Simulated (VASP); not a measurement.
A run of VASP 6.6.1 is set up as follows.

INCAR

```
SYSTEM = KAlO3
PREC = Accurate
ENCUT = 600
EDIFF = 1E-6
ISMEAR = 1
SIGMA = 0.1
LREAL = .False.
LASPH = .True.
NELM = 120
ALGO = Normal
ISIF = 2
LWAVE = .False.
LCHARG = .False.
GGA = CA
NBANDS = 23
GGA_COMPAT = .False.
```

KPOINTS

```
regular mesh
0
Gamma
  6 6 6
  0 0 0
```

POSCAR

```
KAlO3
1.0
    3.8670140000      0.0000000000      0.0000000000
    0.0000000000      3.8670140000      0.0000000000
    0.0000000000      0.0000000000      3.8670140000
K Al O
1 1 3
Direct
    0.0000000000      0.0000000000      0.0000000000
    0.5000000000      0.5000000000      0.5000000000
    0.5000000000      0.5000000000      0.0000000000
    0.5000000000      0.0000000000      0.5000000000
    0.0000000000      0.5000000000      0.5000000000
```

Potentials or basis: VASP PAW LDA potentials, release 64 (K_sv, Al, O).

Run with:

```bash
$ cat potpaw_LDA.64/K_sv/POTCAR potpaw_LDA.64/Al/POTCAR potpaw_LDA.64/O/POTCAR > POTCAR
$ mpirun -np 1 vasp_std > vasp.out
```

Task: Estimate the pressure.

Result: -10.9 GPa.

Task: Predict the band gap on the k mesh.

Result: Zero (bands 15 and 16 overlap by 0.93 eV).

Caveat: the cell stands under tension.

Timing: the LDA single point behind this (5 atoms in its input) took 14 s of wall time on one MPI rank of Intel Xeon 8481C. The host was shared, so the time is rough.
